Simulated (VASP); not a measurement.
# Hf8HN8 (a cell with a defect) in VASP: single point with PBE

Aim: the single point of Hf8HN8 (a cell with a defect) with PBE.

Program: VASP 6.6.1. These are calculated values, not measurements. Logs are shortened: lines on timing, memory, paths and dates and some standing lists are left out, and cuts for length are marked.

**1. The cell of the first run**

The cell holds a defect, 17 atoms: a = 6.432 Å, b = 6.432 Å, c = 6.432 Å, α = 60.00°, β = 60.00°, γ = 60.00°.

**2. Single point, PBE**

INCAR reads:

```
PREC     = Accurate       # precision mode
ENCUT    = 520            # plane-wave cutoff, eV
EDIFF    = 1E-7           # SCF threshold, eV
ISMEAR   = 1              # smearing method
SIGMA    = 0.1            # smearing width, eV
LREAL    = Auto         
LASPH    = True           # aspherical terms in the spheres
NELM     = 80             # most SCF steps
ALGO     = Normal         # electronic algorithm
ISIF     = 2              # what is computed and relaxed
LWAVE    = False          # write WAVECAR
LCHARG   = True           # write CHGCAR
GGA      = PE             # functional
LELF     = True           # ELF
LVHAR    = True         
NBANDS   = 74             # bands
```

KPOINTS reads:

```
regular mesh
0
Gamma
  4 4 4
```

POSCAR reads:

```
Hf8HN8
1.0
    0.0000000000      4.5478633500      4.5478633500
    4.5478633500      0.0000000000      4.5478633500
    4.5478633500      4.5478633500      0.0000000000
Hf N H
8 8 1
Direct
    0.0021966359      0.0009501165     -0.0142484492
    0.0022184044      0.0009279083      0.5096465794
    0.0012014433      0.5021298628     -0.0023327438
    0.0026121057      0.4999150865      0.4980511343
    0.5032267515      0.0005284899     -0.0025624121
    0.5010072477      0.0019438799      0.4978569772
    0.5017783791      0.5013656578     -0.0048419441
    0.5018232353      0.5013197021      0.5003183528
    0.2531589917      0.2521809500      0.2464996007
    0.2531345846      0.2522086553      0.7467870599
    0.2852582411      0.7178866753      0.2477401833
    0.2547386346      0.7484003450      0.7477145284
    0.7192211481      0.2839224490      0.2477074207
    0.7495184524      0.2536203072      0.7477549870
    0.7509381301      0.7500128604      0.2489806559
    0.7509659454      0.7499885633      0.7486949888
    0.0025865993      0.0005638912      0.2476801551
```

Potentials or basis: VASP PAW PBE potentials, release 64 (Hf_pv, N, H).

Command:

```
> cat potpaw_PBE.64/Hf_pv/POTCAR potpaw_PBE.64/N/POTCAR potpaw_PBE.64/H/POTCAR > POTCAR
> mpirun -np 1 vasp_std > vasp.out
```

OUTCAR:

```text
PREC = Accurate
   ENCUT = 520
   EDIFF = 1E-7
   ISMEAR = 1
   LREAL = Auto
   LASPH = True
   NELM = 80
   ISIF = 2
   GGA = PE

 ion  position               nearest neighbor table
   1  0.002  0.001  0.986-  17 1.68  12 2.23  14 2.23  15 2.29  10 2.29  13 2.48  11 2.48   2 3.06
                             4 3.17   5 3.17   6 3.17   3 3.17   7 3.21   7 3.22   3 3.26   6 3.26
   2  0.002  0.001  0.510-  17 1.68  12 2.23  14 2.23  16 2.29   9 2.29  13 2.48  11 2.48   1 3.06
                             4 3.17   5 3.17   6 3.17   3 3.17   8 3.21   8 3.22   3 3.26   6 3.26
   3  0.001  0.502  0.998-  15 2.27  16 2.27  12 2.27   9 2.28  10 2.28  13 2.28   1 3.17   2 3.17
                             5 3.20   7 3.21   8 3.21   4 3.22   4 3.22   8 3.22   7 3.22   5 3.23
   4  0.003  0.500  0.498-  10 2.27   9 2.27  14 2.27  16 2.28  15 2.28  11 2.29   1 3.17   2 3.17
                             6 3.20   8 3.21   7 3.21   3 3.22   3 3.22   7 3.22   8 3.22   6 3.23
   5  0.503  0.001  0.997-  15 2.27  16 2.27  14 2.27   9 2.28  10 2.28  11 2.29   1 3.17   2 3.17
                             3 3.20   8 3.21   7 3.21   6 3.22   6 3.22   7 3.22   8 3.22   3 3.23
   6  0.501  0.002  0.498-  10 2.27   9 2.27  12 2.27  16 2.28  15 2.28  13 2.28   1 3.17   2 3.17
                             4 3.20   7 3.21   8 3.21   5 3.22   5 3.22   8 3.22   7 3.22   4 3.23
   7  0.502  0.501  0.995-  11 2.14  13 2.14  12 2.25  14 2.25   9 2.26  16 2.26   8 3.18   6 3.21
                             3 3.21   4 3.21   5 3.21   1 3.21   1 3.22   5 3.22   4 3.22   3 3.22
   8  0.502  0.501  0.500-  11 2.14  13 2.14  12 2.25  14 2.25  10 2.26  15 2.26   7 3.18   4 3.21
                             5 3.21   3 3.21   6 3.21   2 3.21   2 3.22   6 3.22   3 3.22   5 3.22
   9  0.253  0.252  0.246-   7 2.26   6 2.27   4 2.27   5 2.28   3 2.28   2 2.29
  10  0.253  0.252  0.747-   8 2.26   6 2.27   4 2.27   5 2.28   3 2.28   1 2.29
  11  0.285  0.718  0.248-   7 2.14   8 2.14   5 2.29   4 2.29   2 2.48   1 2.48
  12  0.255  0.748  0.748-   1 2.23   2 2.23   8 2.25   7 2.25   3 2.27   6 2.27
  13  0.719  0.284  0.248-   7 2.14   8 2.14   3 2.28   6 2.28   1 2.48   2 2.48
  14  0.750  0.254  0.748-   1 2.23   2 2.23   8 2.25   7 2.25   5 2.27   4 2.27
  15  0.751  0.750  0.249-   8 2.26   3 2.27   5 2.27   4 2.28   6 2.28   1 2.29
  16  0.751  0.750  0.749-   7 2.26   3 2.27   5 2.27   4 2.28   6 2.28   2 2.29
  17  0.003  0.001  0.248-   1 1.68   2 1.68

  LATTYP: Found a face centered cubic cell.
 ALAT       =     9.0957267000

  Lattice vectors:

 A1 = (   0.0000000000,   4.5478633500,   4.5478633500)
 A2 = (   4.5478633500,   0.0000000000,   4.5478633500)
 A3 = (   4.5478633500,   4.5478633500,   0.0000000000)

Analysis of symmetry for initial positions (statically):
=====================================================================
 Subroutine PRICEL returns:
 Original cell was already a primitive cell.

 Routine SETGRP: Setting up the symmetry group for a
 face centered cubic supercell.

 Subroutine GETGRP returns: Found  1 space group operations
 (whereof  1 operations were pure point group operations)
[... 163 lines left out ...]
   IALGO  =     38    algorithm
   IMIX   =      4    mixing-type and parameters
     AMIX     =   0.40;   BMIX     =  1.00
     AMIX_MAG =   1.60;   BMIX_MAG =  1.00
  volume/ion in A,a.u.               =      11.07        74.68
  Fermi-wavevector in a.u.,A,eV,Ry     =   1.413142  2.670452 27.170440  1.996971
  Thomas-Fermi vector in A             =   2.534818
   LORBIT       =      0    0 simple, 1 ext, 2 COOP (PROOUT), +10 PAW based schemes
   GGA     = PE    functional components
   LHFCALC =     F    Hartree Fock is set to
   AEXX    =    0.0000 exact exchange contribution
   IVDW    =     0    specifies the selected vdW correction
   LEPSILON=     F    determine dielectric tensor
   LRPA    =     F    only Hartree local field effects (RPA)
 non-spin polarized calculation
 Methfessel and Paxton  Order N= 1 SIGMA  =   0.10
  energy-cutoff  :      520.00
  volume of cell :      188.13
 maximum number of plane-waves:      5104
   NGX = 23   NGY = 23   NGZ = 23

 number of electron     121.0000002 magnetization

 Free energy of the ion-electron system (eV)
  ---------------------------------------------------
  ext. energy  EPLUGINS =         0.00000000
  ---------------------------------------------------
  free energy    TOTEN  =      -174.45873931 eV

  energy without entropy =     -174.45315811  energy(sigma->0) =     -174.45687891

 E-fermi :   8.2413     XC(G=0): -12.6704

 val. band max:        8.2352764357   @ k =  -0.2500   0.2500   0.0000
 cond. band min:       8.2534143571   @ k =   0.0000   0.2500   0.0000
 fundamental gap:      0.0181379214
 Fermi energy:         8.2413401309

 k-point     1 :       0.0000    0.0000    0.0000
  band No.  band energies     occupation
      1     -23.8967      2.00000
      2     -23.8658      2.00000
      3     -23.8629      2.00000
      4     -23.8551      2.00000
      5     -23.7347      2.00000
      6     -23.7069      2.00000
[... 1789 lines left out ...]
     71      11.2249      0.00000
     72      11.3488      0.00000

 [... further k-points ...]

 [bands above 72 left out]

------------------------ aborting loop because EDIFF is reached ----------------------------------------

  FORCE on cell =-STRESS in cart. coord.  units (eV):
  Direction    XX          YY          ZZ          XY          YZ          ZX
  --------------------------------------------------------------------------------------
  -------------------------------------------------------------------------------------
  Total        8.3334438      8.3436284     -0.1964398     -3.2986357      0.0000565      0.0000927
  in kB       70.9713189     71.0580557     -1.6729684    -28.0926506      0.0004808      0.0007898
  external PRESSURE =      46.7854687 kB  Pullay stress =       0.0000000 kB

 VOLUME and BASIS-vectors are now :
 -----------------------------------------------------------------------------
  energy-cutoff  :      520.00
  volume of cell :      188.13
      direct lattice vectors                 reciprocal lattice vectors
     0.000000000  4.547863350  4.547863350    -0.109941738  0.109941738  0.109941738
     4.547863350  0.000000000  4.547863350     0.109941738 -0.109941738  0.109941738
     4.547863350  4.547863350  0.000000000     0.109941738  0.109941738 -0.109941738

 POSITION                                       TOTAL-FORCE (eV/Angst)
 -----------------------------------------------------------------------------------
      4.48738      4.49305      0.01431        -0.016156     -0.027354     -0.001318
      2.32202      2.32789      0.01431         0.028715      0.014716     -0.000687
      6.82087      4.54272      2.28908         0.000573     -0.003509     -0.001952
      4.53861      2.27695      2.28542        -0.009244      0.008080      0.013711
      4.53861      6.82482      2.29101        -0.008960      0.007619     -0.012691
      2.27303      4.54270      2.28735         0.000692     -0.003471      0.004167
[... 9 lines left out ...]
      6.81581      6.82025      6.82614         0.006282      0.002408     -0.006772
      1.12898      1.13818      0.01433         0.004618      0.000569     -0.000292
 -----------------------------------------------------------------------------------
    total drift:                               -0.004936     -0.001572      0.005705

  FREE ENERGIE OF THE ION-ELECTRON SYSTEM (eV)
  ---------------------------------------------------
  free  energy   TOTEN  =      -174.4587393053 eV

  energy  without entropy=     -174.4531581131  energy(sigma->0) =     -174.45687891
```

OSZICAR:

```text
N       E                     dE             d eps       ncg     rms          rms(c)
DAV:   1     0.700733030698E+03    0.70073E+03   -0.66848E+04  5328   0.163E+03
DAV:   2    -0.143489197431E+03   -0.84422E+03   -0.81570E+03  6464   0.425E+02
DAV:   3    -0.198439231398E+03   -0.54950E+02   -0.54150E+02  6416   0.873E+01
DAV:   4    -0.199519057403E+03   -0.10798E+01   -0.10716E+01  6360   0.126E+01
DAV:   5    -0.199538128009E+03   -0.19071E-01   -0.19021E-01  6352   0.145E+00    0.142E+02
DAV:   6    -0.175100437101E+03    0.24438E+02   -0.14191E+02  6068   0.346E+01    0.111E+02
DAV:   7    -0.174598804303E+03    0.50163E+00   -0.10292E+01  6240   0.119E+01    0.562E+01
DAV:   8    -0.174525052365E+03    0.73752E-01   -0.82486E-01  6160   0.383E+00    0.117E+01
DAV:   9    -0.174465403324E+03    0.59649E-01   -0.41650E-01  6072   0.198E+00    0.616E+00
DAV:  10    -0.174459091979E+03    0.63113E-02   -0.31838E-02  6448   0.681E-01    0.106E+00
DAV:  11    -0.174458785208E+03    0.30677E-03   -0.37346E-03  6360   0.254E-01    0.758E-01
DAV:  12    -0.174458839668E+03   -0.54459E-04   -0.23204E-03  6328   0.152E-01    0.466E-01
DAV:  13    -0.174458737349E+03    0.10232E-03   -0.58113E-04  6256   0.787E-02    0.452E-02
DAV:  14    -0.174458740400E+03   -0.30504E-05   -0.22952E-05  6304   0.190E-02    0.144E-02
DAV:  15    -0.174458740096E+03    0.30356E-06   -0.15326E-06  6480   0.488E-03    0.221E-02
DAV:  16    -0.174458739439E+03    0.65700E-06   -0.51313E-07  5384   0.267E-03    0.689E-03
DAV:  17    -0.174458739315E+03    0.12406E-06   -0.18599E-07  4136   0.160E-03    0.160E-03
DAV:  18    -0.174458739305E+03    0.99280E-08   -0.38810E-08  3744   0.795E-04
   1 F= -.17445874E+03 E0= -.17445688E+03  d E =-.558119E-02
```

stdout:

```text
POSCAR found type information on POSCAR HfN H
 POSCAR found :  3 types and      17 ions
 scaLAPACK will be used
 LDA part: xc-table for (Slater+PW92), standard interpolation
 POSCAR, INCAR and KPOINTS ok, starting setup
 FFT: planning ... GRIDC
 FFT: planning ... GRID_SOFT
 FFT: planning ... GRID
 WAVECAR not read
 entering main loop
```

Run time: 10 min. Hardware: 1 thread of Intel Xeon 6975P-C (Granite Rapids), shared host; peak memory 0.52 GiB.

Results:

| Quantity | Value |
| --- | --- |
| Free energy | -174.4587 eV |
| Pressure | 4.7 GPa |
| Largest force | 0.053 eV/Å |
| Band gap on the k mesh | zero (an odd number of electrons rules out a gap without spin polarisation) |

Forces on the atoms (eV/Å):
```
Hf  -0.016 -0.027 -0.001
Hf   0.029  0.015 -0.001
Hf   0.001 -0.004 -0.002
Hf  -0.009  0.008  0.014
Hf  -0.009  0.008 -0.013
Hf   0.001 -0.003  0.004
Hf   0.018  0.050  0.001
Hf  -0.049 -0.019  0.000
N    0.007  0.002  0.006
N   -0.003 -0.005  0.006
N   -0.011  0.013  0.000
N    0.003 -0.002  0.000
N    0.026 -0.023 -0.001
N    0.007 -0.010  0.000
N   -0.004 -0.005 -0.006
N    0.006  0.002 -0.007
H    0.005  0.001  0.000
```

Stress tensor (GPa, compression positive):
```
 7.10 -2.81  0.00
-2.81  7.11  0.00
 0.00  0.00 -0.17
```

Caveat: spin-orbit coupling is left out, which moves the levels of the heavy elements.
